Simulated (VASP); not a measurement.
# Hf (P6_3/mmc) in VASP: single point with revPBE+D3(BJ)

Aim: the single point of Hf with revPBE+D3(BJ).

Program: VASP 6.6.1. These are calculated values, not measurements. Logs are shortened: lines on timing, memory, paths and dates and some standing lists are left out, and cuts for length are marked.

## Step 1: The cell of the first run

The structure is hexagonal, space group P6_3/mmc (No. 194). Conventional cell: a = 3.166 Å, b = 3.166 Å, c = 5.011 Å, α = 90.00°, β = 90.00°, γ = 120.00°. Hf (site symmetry -6m2) has 12 Hf at 3.10 to 3.17 Å within 4.1 Å.

## Step 2: Single point, revPBE+D3(BJ)

INCAR reads:

```
SYSTEM = Hf
  PREC = Accurate
  ENCUT = 500
  EDIFF = 1E-6
  ISMEAR = 0
  SIGMA = 0.1
  LREAL = .FALSE.
  LASPH = .TRUE.
  NELM = 120
  ALGO = Normal
  ISIF = 2
  LWAVE = .FALSE.
  LCHARG = .FALSE.
  GGA = RE
  IVDW = 12
  NBANDS = 17
  GGA_COMPAT = .FALSE.
```

KPOINTS reads:

```
Automatic mesh
0
G
  15 15 8
  0 0 0
```

POSCAR reads:

```
Hf
1.0
    3.1663825259      0.0000000000      0.0000000000
   -1.5831912630      2.7421677056      0.0000000000
    0.0000000000      0.0000000000      5.0113116660
Hf
2
Direct
    0.3333333333      0.6666666667      0.2500000000
    0.6666666667      0.3333333333      0.7500000000
```

Potentials or basis: VASP PAW PBE potentials, release 64 (Hf_pv).

Run with:

```bash
$ cat potpaw_PBE.64/Hf_pv/POTCAR > POTCAR
$ mpirun -np 1 vasp_std > vasp.out
```

OUTCAR:

```text
SYSTEM = Hf
   PREC = Accurate
   ENCUT = 500
   EDIFF = 1E-6
   ISMEAR = 0
   LREAL = .FALSE.
   LASPH = .TRUE.
   NELM = 120
   ISIF = 2
   GGA = RE
   IVDW = 12
 IVDW          = 12

 ion  position               nearest neighbor table
   1  0.333  0.667  0.250-   2 3.10   2 3.10   2 3.10   2 3.10   2 3.10   2 3.10
   2  0.667  0.333  0.750-   1 3.10   1 3.10   1 3.10   1 3.10   1 3.10   1 3.10

  LATTYP: Found a hexagonal cell.
 ALAT       =     3.1663825259
 C/A-ratio  =     1.5826614836

  Lattice vectors:

 A1 = (   3.1663825259,   0.0000000000,   0.0000000000)
 A2 = (  -1.5831912630,   2.7421677056,   0.0000000000)
 A3 = (   0.0000000000,   0.0000000000,   5.0113116660)

Analysis of symmetry for initial positions (statically):
=====================================================================
 Subroutine PRICEL returns:
 Original cell was already a primitive cell.

 Routine SETGRP: Setting up the symmetry group for a
 hexagonal supercell.

 Subroutine GETGRP returns: Found 24 space group operations
 (whereof 12 operations were pure point group operations)
 out of a pool of 24 trial point group operations.

The static configuration has the point symmetry D_3d.
 The point group associated with its full space group is D_6h.

Analysis of symmetry for dynamics (positions and initial velocities):
=====================================================================
 Subroutine PRICEL returns:
 Original cell was already a primitive cell.

 Routine SETGRP: Setting up the symmetry group for a
 hexagonal supercell.

 Subroutine GETGRP returns: Found 24 space group operations
 (whereof 12 operations were pure point group operations)
 out of a pool of 24 trial point group operations.

The dynamic configuration has the point symmetry D_3d.
 The point group associated with its full space group is D_6h.

 Subroutine INISYM returns: Found 24 space group operations
 (whereof 12 operations are pure point group operations),
 and found     1 'primitive' translations

----------------------------------------------------------------------------------------

                                     Primitive cell

  volume of cell :      43.5120

  direct lattice vectors                    reciprocal lattice vectors
     3.166382526  0.000000000  0.000000000     0.315817812  0.182337499  0.000000000
    -1.583191263  2.742167706  0.000000000     0.000000000  0.364674997  0.000000000
     0.000000000  0.000000000  5.011311666     0.000000000  0.000000000  0.199548555

  length of vectors
[... 82 lines left out ...]
   EDIFF  = 0.1E-05   stopping-criterion for ELM
   LREAL  =      F    real-space projection
   EDIFFG = 0.1E-04   stopping-criterion for IOM
   NSW    =      0    number of steps for IOM
   IBRION =     -1    ionic relax: 0-MD 1-quasi-New 2-CG
   NFREE  =      0    steps in history (QN), initial steepest desc. (CG)
   ISIF   =      2    stress and relaxation
   ISYM   =      2    0-nonsym 1-usesym 2-fastsym
   POTIM  = 0.5000    time-step for ionic-motion
   TEBEG  =    0.0;   TEEND  =   0.0 temperature during run
   PSTRESS=    0.0 pullay stress
   NELECT =      20.0000    total number of electrons
   NUPDOWN=      -1.0000    fix difference up-down
   EMIN   =  10.00;   EMAX   =-10.00  energy-range for DOS
   EFERMI =   0.00;   METHOD = LEGACY
   ISMEAR =     0;   SIGMA  =   0.10  broadening in eV -4-tet -1-fermi 0-gaus
   EFERMI_NEDOS =   21; number of points for ismear=-14 and -15
   IALGO  =     38    algorithm
   IMIX   =      4    mixing-type and parameters
     AMIX     =   0.40;   BMIX     =  1.00
     AMIX_MAG =   1.60;   BMIX_MAG =  1.00
  volume/ion in A,a.u.               =      21.76       146.82
  Fermi-wavevector in a.u.,A,eV,Ry     =   1.263422  2.387522 21.718110  1.596236
  Thomas-Fermi vector in A             =   2.396780
   LORBIT       =      0    0 simple, 1 ext, 2 COOP (PROOUT), +10 PAW based schemes
   GGA     = RE    functional components
   LHFCALC =     F    Hartree Fock is set to
   AEXX    =    0.0000 exact exchange contribution
   IVDW    =    12    specifies the selected vdW correction
   LEPSILON=     F    determine dielectric tensor
   LRPA    =     F    only Hartree local field effects (RPA)
 non-spin polarized calculation
 Gauss-broadening in eV      SIGMA  =   0.10
  energy-cutoff  :      500.00
  volume of cell :       43.51
 maximum number of plane-waves:      1126
 NGX is ok and might be reduce to    24

 number of electron      19.9999997 magnetization

 Free energy of the ion-electron system (eV)
  ---------------------------------------------------
  ext. energy  EPLUGINS =         0.00000000
  ---------------------------------------------------
  free energy    TOTEN  =       -19.13974489 eV

  energy without entropy =      -19.13266889  energy(sigma->0) =      -19.13620689

 E-fermi :   5.1973     XC(G=0): -11.3656

 val. band max:        5.1866002914   @ k =   0.3333   0.2667   0.3750
 cond. band min:       5.1979574526   @ k =   0.1333   0.0667   0.3750
 fundamental gap:      0.0113571612
 Fermi energy:         5.1972880032

 k-point     1 :       0.0000    0.0000    0.0000
  band No.  band energies     occupation
      1     -25.8929      2.00000
      2     -25.0787      2.00000
      3     -25.0787      2.00000
      4     -24.9465      2.00000
      5     -24.9402      2.00000
      6     -24.9402      2.00000
[... 457 lines left out ...]
      4     -25.3809      2.00000
      5     -25.2382      2.00000
      6     -25.1786      2.00000
[... 9 lines left out ...]
     16      11.3243      0.00000
     17      11.8345      0.00000

 [... further k-points ...]

------------------------ aborting loop because EDIFF is reached ----------------------------------------

 Edisp (eV)   -1.61993

 E8    (eV) :    -1.2358

  FORCE on cell =-STRESS in cart. coord.  units (eV):
  Direction    XX          YY          ZZ          XY          YZ          ZX
  --------------------------------------------------------------------------------------
  -------------------------------------------------------------------------------------
  Total      -0.12070    -0.12070    -0.15365     0.00000    -0.00000     0.00000
  in kB      -4.44423    -4.44423    -5.65762     0.00000    -0.00000     0.00000
  external pressure =       -4.85 kB  Pullay stress =        0.00 kB

 VOLUME and BASIS-vectors are now :
 -----------------------------------------------------------------------------
  energy-cutoff  :      500.00
  volume of cell :       43.51
      direct lattice vectors                 reciprocal lattice vectors
     3.166382526  0.000000000  0.000000000     0.315817812  0.182337499  0.000000000
    -1.583191263  2.742167706  0.000000000     0.000000000  0.364674997  0.000000000
     0.000000000  0.000000000  5.011311666     0.000000000  0.000000000  0.199548555

 POSITION                                       TOTAL-FORCE (eV/Angst)
 -----------------------------------------------------------------------------------
     -0.00000      1.82811      1.25283        -0.000000      0.000000      0.000000
      1.58319      0.91406      3.75848         0.000000     -0.000000      0.000000
 -----------------------------------------------------------------------------------
    total drift:                               -0.000000      0.000000     -0.000000

  FREE ENERGIE OF THE ION-ELECTRON SYSTEM (eV)
  ---------------------------------------------------
  free  energy   TOTEN  =       -20.7596779830 eV

  energy  without entropy=      -20.7526019815  energy(sigma->0) =      -20.75613998
```

stdout:

```text
POSCAR found type information on POSCAR Hf
 POSCAR found :  1 types and       2 ions
 scaLAPACK will be used
 -----------------------------------------------------------------------------
|                                                                             |
|                                                                             |
|     You enforced a specific xc type in the INCAR file but a different       |
|     I HOPE YOU KNOW WHAT YOU ARE DOING!                                     |
|                                                                             |
 -----------------------------------------------------------------------------

 LDA part: xc-table for (Slater+PW92), standard interpolation
 POSCAR, INCAR and KPOINTS ok, starting setup
 FFT: planning ... GRIDC
 FFT: planning ... GRID_SOFT
 FFT: planning ... GRID
 WAVECAR not read
 entering main loop
```

It took 44 s on 1 thread of Intel Xeon (Emerald Rapids), shared host; peak memory 0.22 GiB.

What came out:

* Free energy: -20.7597 eV
* Pressure: -0.5 GPa
* Band gap on the k mesh: zero (bands 10 and 11 overlap by 1.64 eV)
* Dispersion energy per atom: -0.810 eV

Levels at points of the mesh, in eV from the Fermi level:
| k point | band 8 | band 9 | band 10 | band 11 | band 12 | band 13 |
| --- | --- | --- | --- | --- | --- | --- |
| (0.00, 0.00, 0.00) | -3.80 | 0.70 | 1.20 | 1.20 | 1.48 | 2.05 |
| (0.00, 0.00, 0.50) | -5.46 | 0.13 | 0.13 | 1.09 | 1.09 | 1.09 |

Caveat: the PAW data sets were made with another functional, which shifts forces and pressure a little; spin-orbit coupling is left out, which moves the levels of the heavy elements.
